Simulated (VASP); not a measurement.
# Se (Fd-3m) in VASP: single point with LDA

Aim: the single point of Se with LDA.

All numbers are computed with VASP 6.6.1; they aren't measurements. Logs are shortened: lines on timing, memory, paths and dates and some standing lists are left out, and cuts for length are marked.

### 1 The cell of the first run

Symmetry: Fd-3m, No. 227, cubic system. The conventional cell has a = 6.251 Å, b = 6.251 Å, c = 6.251 Å, α = 90.00°, β = 90.00°, γ = 90.00°. Se (site symmetry -43m) has 4 Se at 2.71 Å within 3.6 Å.

This isn't the form of Se at room conditions, which is trigonal, of chains.

### 2 Single point, LDA

INCAR

```
SYSTEM = Se
PREC = Accurate ; ENCUT = 500
EDIFF = 1E-6 ; ISMEAR = 0
SIGMA = 0.15 ; LREAL = .False.
LASPH = .True. ; NELM = 120
ALGO = Normal ; ISIF = 2
LWAVE = .False. ; LCHARG = .False.
GGA = CA ; NBANDS = 13
GGA_COMPAT = .False.
```

KPOINTS

```
Automatic mesh
0
Gamma
  14 14 14
  0 0 0
```

POSCAR

```
Se
1.0
    0.0000000000      3.1255665700      3.1255665700
    3.1255665700      0.0000000000      3.1255665700
    3.1255665700      3.1255665700      0.0000000000
Se
2
Direct
    0.5000000000      0.5000000000      0.5000000000
    0.7500000000      0.7500000000      0.7500000000
```

Potentials or basis: VASP PAW LDA potentials, release 64 (Se).

Started as:

```sh
cat potpaw_LDA.64/Se/POTCAR > POTCAR
mpirun -np 1 vasp_std > vasp.out
```

OUTCAR:

```text
SYSTEM = Se
   PREC = Accurate
   ENCUT = 500
   EDIFF = 1E-6
   ISMEAR = 0
   LREAL = .False.
   LASPH = .True.
   NELM = 120
   ISIF = 2
   GGA = CA

 ion  position               nearest neighbor table
   1  0.500  0.500  0.500-   2 2.71   2 2.71   2 2.71   2 2.71
   2  0.750  0.750  0.750-   1 2.71   1 2.71   1 2.71   1 2.71

  LATTYP: Found a face centered cubic cell.
 ALAT       =     6.2511331400

  Lattice vectors:

 A1 = (   0.0000000000,   3.1255665700,   3.1255665700)
 A2 = (   3.1255665700,   0.0000000000,   3.1255665700)
 A3 = (   3.1255665700,   3.1255665700,   0.0000000000)

Analysis of symmetry for initial positions (statically):
=====================================================================
 Subroutine PRICEL returns:
 Original cell was already a primitive cell.

 Routine SETGRP: Setting up the symmetry group for a
 face centered cubic supercell.

 Subroutine GETGRP returns: Found 48 space group operations
 (whereof 24 operations were pure point group operations)
 out of a pool of 48 trial point group operations.

The static configuration has the point symmetry T_d .
 The point group associated with its full space group is O_h .

Analysis of symmetry for dynamics (positions and initial velocities):
=====================================================================
 Subroutine PRICEL returns:
 Original cell was already a primitive cell.

 Routine SETGRP: Setting up the symmetry group for a
 face centered cubic supercell.

 Subroutine GETGRP returns: Found 48 space group operations
 (whereof 24 operations were pure point group operations)
 out of a pool of 48 trial point group operations.

The dynamic configuration has the point symmetry T_d .
 The point group associated with its full space group is O_h .

 Subroutine INISYM returns: Found 48 space group operations
 (whereof 24 operations are pure point group operations),
 and found     1 'primitive' translations

----------------------------------------------------------------------------------------

                                     Primitive cell

  volume of cell :      61.0684

  direct lattice vectors                    reciprocal lattice vectors
     0.000000000  3.125566570  3.125566570    -0.159970997  0.159970997  0.159970997
     3.125566570  0.000000000  3.125566570     0.159970997 -0.159970997  0.159970997
     3.125566570  3.125566570  0.000000000     0.159970997  0.159970997 -0.159970997

  length of vectors
     4.420218633  4.420218633  4.420218633     0.277077894  0.277077894  0.277077894

  position of ions in fractional coordinates (direct lattice)
     0.500000000  0.500000000  0.500000000
     0.750000000  0.750000000  0.750000000

  ion indices of the primitive-cell ions
   primitive index   ion index
                 1           1
                 2           2

----------------------------------------------------------------------------------------

 KPOINTS: Automatic mesh

Automatic generation of k-mesh.
 Grid dimensions read from file:
 generate k-points for:   14   14   14

 Generating k-lattice:

  Cartesian coordinates                     Fractional coordinates (reciprocal lattice)
    -0.011426500  0.011426500  0.011426500     0.071428571  0.000000000  0.000000000
     0.011426500 -0.011426500  0.011426500     0.000000000  0.071428571  0.000000000
     0.011426500  0.011426500 -0.011426500     0.000000000  0.000000000  0.071428571

  Length of vectors
     0.019791278  0.019791278  0.019791278

  Shift w.r.t. Gamma in fractional coordinates (k-lattice)
     0.000000000  0.000000000  0.000000000

 Subroutine IBZKPT returns following result:
 ===========================================

 Found    104 irreducible k-points:

 Following reciprocal coordinates:
            Coordinates               Weight
  0.000000  0.000000  0.000000      1.000000
  0.071429  0.000000  0.000000      8.000000
  0.142857  0.000000  0.000000      8.000000
  0.214286  0.000000  0.000000      8.000000
  0.285714  0.000000  0.000000      8.000000
  0.357143  0.000000  0.000000      8.000000
[... 16 lines left out ...]
  0.214286  0.142857  0.000000     24.000000
  0.285714  0.142857  0.000000     24.000000
 [... further k-points ...]
   k-points           NKPTS =    104   k-points in BZ     NKDIM =    104   number of bands    NBANDS=     13
   number of dos      NEDOS =    301   number of ions     NIONS =      2
   total plane-waves  NPLWV =  32768
   dimension x,y,z NGX =    32 NGY =   32 NGZ =   32
   dimension x,y,z NGXF=    64 NGYF=   64 NGZF=   64
   ions per type =               2
   NGX,Y,Z   is equivalent  to a cutoff of  12.04, 12.04, 12.04 a.u.
   NGXF,Y,Z  is equivalent  to a cutoff of  24.07, 24.07, 24.07 a.u.
 SYSTEM =  Se
   PREC   = accura    normal or accurate (medium, high low for compatibility)
   ISTART =      0    job   : 0-new  1-cont  2-samecut
   ICHARG =      2    charge: 1-file 2-atom 10-const
   ISPIN  =      1    spin polarized calculation?
   LNONCOLLINEAR =      F non collinear calculations
   LSORBIT =      F    spin-orbit coupling
   LASPH  =      T    aspherical Exc in radial PAW
   ENCUT  =  500.0 eV  36.75 Ry    6.06 a.u.   8.06  8.06  8.06*2*pi/ulx,y,z
   NELM   =    120;   NELMIN=  2; NELMDL= -5     # of ELM steps
   EDIFF  = 0.1E-05   stopping-criterion for ELM
   LREAL  =      F    real-space projection
   EDIFFG = 0.1E-04   stopping-criterion for IOM
   NSW    =      0    number of steps for IOM
   IBRION =     -1    ionic relax: 0-MD 1-quasi-New 2-CG
   NFREE  =      0    steps in history (QN), initial steepest desc. (CG)
   ISIF   =      2    stress and relaxation
   ISYM   =      2    0-nonsym 1-usesym 2-fastsym
   POTIM  = 0.5000    time-step for ionic-motion
   TEBEG  =    0.0;   TEEND  =   0.0 temperature during run
   PSTRESS=    0.0 pullay stress
   NELECT =      12.0000    total number of electrons
   NUPDOWN=      -1.0000    fix difference up-down
   EMIN   =  10.00;   EMAX   =-10.00  energy-range for DOS
   EFERMI =   0.00;   METHOD = LEGACY
   ISMEAR =     0;   SIGMA  =   0.15  broadening in eV -4-tet -1-fermi 0-gaus
   EFERMI_NEDOS =   21; number of points for ismear=-14 and -15
   IALGO  =     38    algorithm
   IMIX   =      4    mixing-type and parameters
     AMIX     =   0.40;   BMIX     =  1.00
     AMIX_MAG =   1.60;   BMIX_MAG =  1.00
  volume/ion in A,a.u.               =      30.53       206.05
  Fermi-wavevector in a.u.,A,eV,Ry     =   0.951765  1.798575 12.324933  0.905857
  Thomas-Fermi vector in A             =   2.080266
   LORBIT       =      0    0 simple, 1 ext, 2 COOP (PROOUT), +10 PAW based schemes
   GGA     = CA    functional components
   LHFCALC =     F    Hartree Fock is set to
   AEXX    =    0.0000 exact exchange contribution
   IVDW    =     0    specifies the selected vdW correction
   LEPSILON=     F    determine dielectric tensor
   LRPA    =     F    only Hartree local field effects (RPA)
 non-spin polarized calculation
 Gauss-broadening in eV      SIGMA  =   0.15
  energy-cutoff  :      500.00
  volume of cell :       61.07
 maximum number of plane-waves:      1572
   NGX = 17   NGY = 17   NGZ = 17

 number of electron      12.0000001 magnetization

 Free energy of the ion-electron system (eV)
  ---------------------------------------------------
  ext. energy  EPLUGINS =         0.00000000
  ---------------------------------------------------
  free energy    TOTEN  =        -7.20589034 eV

  energy without entropy =       -7.18532246  energy(sigma->0) =       -7.19560640

 E-fermi :   2.2638     XC(G=0):  -8.6657

 val. band max:        2.2512333745   @ k =  -0.2857   0.0714   0.0000
 cond. band min:       2.2702771151   @ k =   0.2143   0.1429   0.0714
 fundamental gap:      0.0190437406
 Fermi energy:         2.2637751293

 k-point     1 :       0.0000    0.0000    0.0000
  band No.  band energies     occupation
      1     -13.2099      2.00000
      2      -7.8959      2.00000
      3      -1.2181      2.00000
      4      -1.2181      2.00000
      5      -1.2181      2.00000
      6       1.4792      2.00000
      7       1.4792      2.00000
      8       1.4792      2.00000
      9       6.3644      0.00000
     10       9.8879      0.00000
     11       9.8879      0.00000
     12      11.6996      0.00000
     13      11.6996      0.00000

 k-point     2 :       0.0714    0.0000    0.0000
  band No.  band energies     occupation
      1     -13.1750      2.00000
      2      -7.9868      2.00000
      3      -1.2685      2.00000
      4      -1.2685      2.00000
      5      -1.2400      2.00000
      6       1.5393      2.00000
      7       1.5538      2.00000
      8       1.5538      2.00000
      9       6.5461      0.00000
     10       9.7008      0.00000
     11       9.7008      0.00000
     12      11.5156      0.00000
     13      12.0564      0.00000

 k-point     3 :       0.1429    0.0000    0.0000
  band No.  band energies     occupation
      1     -13.0723      2.00000
      2      -8.2399      2.00000
      3      -1.3971      2.00000
      4      -1.3971      2.00000
      5      -1.3206      2.00000
      6       1.7478      2.00000
      7       1.7478      2.00000
      8       1.7534      2.00000
      9       7.0227      0.00000
     10       9.3992      0.00000
     11       9.3992      0.00000
     12      11.1670      0.00000
     13      12.8637      0.00000
[... 305 lines left out ...]
 k-point    23 :       0.2143    0.1429    0.0000
  band No.  band energies     occupation
      1     -12.9000      2.00000
      2      -8.6174      2.00000
      3      -1.8580      2.00000
      4      -1.8232      2.00000
      5      -0.6847      2.00000
      6       1.0808      2.00000
      7       2.4185      0.14468
      8       2.4521      0.07588
      9       7.7456      0.00000
     10       8.1464      0.00000
     11      10.2069      0.00000
     12      12.0619      0.00000
     13      12.7632      0.00000

 k-point    24 :       0.2857    0.1429    0.0000
  band No.  band energies     occupation
      1     -12.7185      2.00000
      2      -8.9761      2.00000
      3      -2.1193      2.00000
      4      -1.9724      2.00000
      5      -0.6520      2.00000
      6       1.2615      2.00000
      7       2.6812      0.00008
      8       2.8327      0.00000
      9       8.0124      0.00000
     10       8.2944      0.00000
     11      10.2000      0.00000
     12      11.8424      0.00000
     13      13.5383      0.00000

 [... further k-points ...]
[... 5 lines left out ...]
  --------------------------------------------------------------------------------------
  -------------------------------------------------------------------------------------
  Total       -0.6206305     -0.6206305     -0.6206305      0.0000000      0.0000000      0.0000000
  in kB      -16.2827385    -16.2827385    -16.2827385      0.0000000      0.0000000      0.0000000
  external PRESSURE =     -16.2827385 kB  Pullay stress =       0.0000000 kB

 VOLUME and BASIS-vectors are now :
 -----------------------------------------------------------------------------
  energy-cutoff  :      500.00
  volume of cell :       61.07
      direct lattice vectors                 reciprocal lattice vectors
     0.000000000  3.125566570  3.125566570    -0.159970997  0.159970997  0.159970997
     3.125566570  0.000000000  3.125566570     0.159970997 -0.159970997  0.159970997
     3.125566570  3.125566570  0.000000000     0.159970997  0.159970997 -0.159970997

 POSITION                                       TOTAL-FORCE (eV/Angst)
 -----------------------------------------------------------------------------------
      3.12557      3.12557      3.12557         0.000000      0.000000      0.000000
      4.68835      4.68835      4.68835        -0.000000     -0.000000     -0.000000
 -----------------------------------------------------------------------------------
    total drift:                               -0.000000     -0.000000      0.000000

  FREE ENERGIE OF THE ION-ELECTRON SYSTEM (eV)
  ---------------------------------------------------
  free  energy   TOTEN  =        -7.2058903388 eV

  energy  without entropy=       -7.1853224633  energy(sigma->0) =       -7.19560640
```

Wall time 31 s (1 thread of Intel Xeon 8481C, shared host); peak memory 0.19 GiB.

Results:

```
Free energy            : -7.2059 eV
Pressure               : -1.6 GPa
Band gap on the k mesh : zero (bands 6 and 7 overlap by 1.09 eV)
```

Levels at points of the mesh, in eV from the Fermi level:
| k point | band 2 | band 3 | band 4 | band 5 | band 6 | band 7 | band 8 | band 9 | band 10 | band 11 |
| --- | --- | --- | --- | --- | --- | --- | --- | --- | --- | --- |
| (0.00, 0.00, 0.00) | -10.16 | -3.48 | -3.48 | -3.48 | -0.78 | -0.78 | -0.78 | 4.10 | 7.62 | 7.62 |
| (0.50, 0.00, 0.00) | -12.13 | -4.21 | -4.21 | -4.21 | 0.31 | 0.31 | 1.78 | 6.65 | 6.69 | 7.92 |
| (0.50, 0.50, 0.00) | -13.38 | -5.01 | -5.01 | -2.00 | -2.00 | 2.27 | 2.27 | 6.08 | 6.08 | 9.77 |
